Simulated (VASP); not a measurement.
Crystal: BaTiO3.

```
CELL_PARAMETERS angstrom
3.99410 0.00000 0.00000
0.00000 3.99410 0.00000
0.00000 0.00000 3.99410
ATOMIC_POSITIONS crystal
Ba 0.50000 0.50000 0.50000
Ti 0.00000 0.00000 0.00000
O 0.50000 0.00000 0.00000
O 0.00000 0.50000 0.00000
O 0.00000 0.00000 0.50000
```

Base run:

| Item | Value |
| --- | --- |
| Program | VASP 6.6.1 |
| Functional | PBE |
| Potentials or basis | VASP PAW PBE potentials, release 64 (Ba_sv, Ti_sv, O) |
| Cutoff | 600 eV |
| k mesh | 6 × 6 × 6 |
| Occupations | gaussian, width 0.01 eV |
| Spin | no spin polarisation |

Its results: band gap on the k mesh 1.76 eV (least direct gap 1.90 eV); pressure 4.9 GPa.

Task: The run is repeated on the same cell with these changes: functional from PBE to r2SCAN; cutoff from 600 eV to 660 eV. What comes out?

Result: Band gap on the k mesh 2.15 eV (least direct gap 2.30 eV); pressure 1.8 GPa.

Caveats: spin-orbit coupling is left out, which moves the levels of the heavy elements; the cell stands under pressure (at least some runs); the PAW data sets were made with another functional, which shifts forces and pressure a little (at least some runs).

A k mesh can miss the band edges.

Wall-clock times with 5 atoms in the input: PBE single point, 43 s on one MPI rank of Intel Xeon (Emerald Rapids); r2SCAN single point, 2.9 min on one MPI rank of Intel Xeon 8481C. Launch command: `mpirun -np 1 vasp_std > vasp.out`. This isn't a like-for-like benchmark. The hosts were shared with other jobs.
